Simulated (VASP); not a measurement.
Crystal: BiTe.

```
Bi Te
1.0
     0.00000    3.23500    3.23500
     3.23500    0.00000    3.23500
     3.23500    3.23500    0.00000
Bi Te
1 1
Direct
  0.00000 0.00000 0.00000
  0.50000 0.50000 0.50000
```

Base run:

- Program: VASP 6.6.1
- Functional: r2SCAN
- Potentials or basis: VASP PAW PBE potentials, release 64 (Bi_d, Te)
- Cutoff: 550 eV
- k mesh: 8 × 8 × 8
- Occupations: gaussian, width 0.05 eV
- Spin: no spin polarisation

Its results: band gap on the k mesh zero (an odd number of electrons rules out a gap without spin polarisation); pressure -0.2 GPa.

Question: The run is repeated on the same cell with these changes: functional from r2SCAN to PBEsol; cutoff from 550 eV to 500 eV. What comes out?

Answer: Band gap on the k mesh zero (an odd number of electrons rules out a gap without spin polarisation); pressure -1.9 GPa.

Caveats: the PAW data sets were made with another functional, which shifts forces and pressure a little; spin-orbit coupling is left out, which moves the levels of the heavy elements; an odd number of electrons without spin polarisation forces a metal; a magnetic or distorted state may lie lower.

Wall-clock times with 2 atoms in the input: PBEsol single point, 21 s; r2SCAN single point, 2.1 min. They ran on one MPI rank of Intel Xeon 8481C. Launch command: `mpirun -np 1 vasp_std > vasp.out`. The times give a sense of scale, and aren't a controlled comparison. The hosts were shared, so the times are rough.
